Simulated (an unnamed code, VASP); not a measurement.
Given: the input of a run of VASP 6.6.1 on TiTe2.

Contents of INCAR:

```
PREC     = Accurate       # precision mode
ENCUT    = 600            # plane-wave cutoff, eV
EDIFF    = 1E-7           # SCF threshold, eV
ISMEAR   = -1             # smearing method
SIGMA    = 0.05           # smearing width, eV
LREAL    = F              # projectors in reciprocal space
LASPH    = T              # aspherical terms in the spheres
NELM     = 100            # most SCF steps
ALGO     = Normal         # electronic algorithm
ISIF     = 3              # what is computed and relaxed
LWAVE    = F              # write WAVECAR
LCHARG   = F              # write CHGCAR
GGA      = PE             # functional
IVDW     = 13             # dispersion correction
IBRION   = 2              # ionic algorithm
NSW      = 60             # ionic steps
EDIFFG   = -0.01          # ionic threshold
```

File KPOINTS:

```
regular mesh
0
Gamma
  8 8 4
```

POSCAR

```
TiTe2
1.0
    3.7770000000      0.0000000000      0.0000000000
   -1.8885000000      3.2709779501      0.0000000000
    0.0000000000      0.0000000000      6.4980000000
Te Ti
2 1
Direct
    0.3333333333      0.6666666667      0.7372000000
    0.6666666667      0.3333333333      0.2628000000
    0.0000000000      0.0000000000      0.0000000000
```

Potentials or basis: VASP PAW PBE potentials, release 64 (Te, Ti_sv).

Launch:

```console
$ cat potpaw_PBE.64/Te/POTCAR potpaw_PBE.64/Ti_sv/POTCAR > POTCAR
$ mpirun -np 1 vasp_std > vasp.out
```

**Question.** Translate it to the unnamed code. Potentials there: unnamed-code PAW.

**Answer.** As run (the cutoff follows the program's own potentials):

The input input.yaml:

```yaml
crystal:
  lattice:
    - [3.777, 0.0, 0.0]
    - [-1.8885, 3.2709779501, 0.0]
    - [0.0, 0.0, 6.498]
  atoms:
    - { symbol: Te, position: [0.3333333333, 0.6666666667, 0.7372] }
    - { symbol: Te, position: [0.6666666667, 0.3333333333, 0.2628] }
    - { symbol: Ti, position: [0.0, 0.0, 0.0] }
hamiltonian:
  xc: pbe
  pseudopotentials: { kind: paw }
  dispersion: d4
kpoints:
  mp_grid: { grid: [8, 8, 4] }
scf:
  occupations: { method: fermi_dirac, width: 0.05 }
output:
  forces: true
  stress: true
relax:
  f_tol: 0.01
  max_steps: 40
  cell: { stress_tol: 0.05 }
```

Potentials or basis: unnamed-code PAW.

Run with:

```sh
$ dft run input.yaml --threads 2 --pin off --max-ram 5632MiB --backend cpu --events-out ev --progress --plain --runs-dir out
```

Both were run:

|  | VASP | unnamed code | unnamed code less VASP |
| --- | --- | --- | --- |
| relaxed volume (Å³/atom) | 25.68 | 25.71 | +0.037 |
| relaxed length of the cell vector where the two differ most in proportion (Å) | 6.399 | 6.408 | +0.0087 |

VASP's potentials hold 24 valence electrons a cell and the unnamed code's 44, so a difference there can come from the potentials and not from the codes.

Neither program's run includes spin-orbit coupling. Noted on the unnamed code's run: the plane-wave basis is chosen anew once the cell has moved, so the energies of steps on either side of that aren't comparable.

Time and hardware:

|  | VASP | unnamed code |
| --- | --- | --- |
| wall time | not given | 10 s |
| run on | 1 core | 2 threads |
| processor | Intel Xeon Platinum 8259CL (Skylake/Cascade Lake) | Intel Xeon 6975P-C (Granite Rapids) |
| launch command | `mpirun -np 1 vasp_std > vasp.out` | `dft run input.yaml --threads 2 --pin off --max-ram 5632MiB --backend cpu --events-out ev --progress --plain --runs-dir out` |

Each run was timed once on a host shared with other jobs, which can slow it. The unnamed code's time covers its whole relaxation, of 6 steps. The unnamed code was a development build.
